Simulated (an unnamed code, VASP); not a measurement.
## Two plane-wave programs on ZrO2

```xyz
6
Lattice="-2.0069 2.0069 5.3475 2.0069 -2.0069 5.3475 2.0069 2.0069 -5.3475" Properties=species:S:1:pos:R:3 pbc="T T T"
Zr    0.0000    2.0069    2.6738
Zr    0.0000    0.0000    0.0000
O     0.0000    2.0069    0.5201
O     0.0000    0.0000    8.5414
O     0.0000    0.0000    2.1537
O     0.0000    2.0069    4.8275
```

Alike in both runs: task single point; functional PBEsol; k mesh 3 × 3 × 3; no spin polarisation.

|  | VASP | unnamed code |
| --- | --- | --- |
| version | VASP 6.6.1 | unnamed code |
| potentials or method | VASP PAW PBE potentials, release 64 (Zr_sv, O) | plane waves |
| plane-wave cutoff (eV) | 600 | 420 |
| occupations | gaussian, width 0.01 eV | fixed |
| valence electrons in the cell | 48 | 48 |

VASP gave:

```
gap on the k mesh at the Fermi level (eV)                     : 3.91
pressure (GPa)                                                : -2.1
traceless stress, the component that is largest in VASP (GPa) : 0.08
rms of the force components (eV/Å)                            : 0.017
```

**Question.** Which values does the unnamed code return?

**Answer.** gap on the k mesh at the Fermi level (eV): 3.91; pressure (GPa): -2.3; traceless stress, the component that is largest in VASP (GPa): 0.05; rms of the force components (eV/Å): 0.014.

VASP's potentials were made for PBE, not for PBEsol. Atom by atom the forces differ by 0.003 eV/Å (rms over components).

The k mesh is coarse, so the values compare programs but aren't converged.

How long it took:

|  | VASP | unnamed code |
| --- | --- | --- |
| wall time | not given | 1.3 s |
| run on | 1 core | 4 threads |
| processor | Intel Xeon 8259CL | Arm Neoverse V1 |
| launch command | `mpirun -np 1 vasp_std > vasp.out` | `dft run input.yaml --threads 4 --pin off --max-ram 4608MiB --backend cpu --events-out ev --progress --plain --runs-dir out` |

Each time is that of a single run on a host shared with other jobs, which can slow it. A time includes anything else that the run computed. The unnamed code was a development build. These times show the scale of the cost.
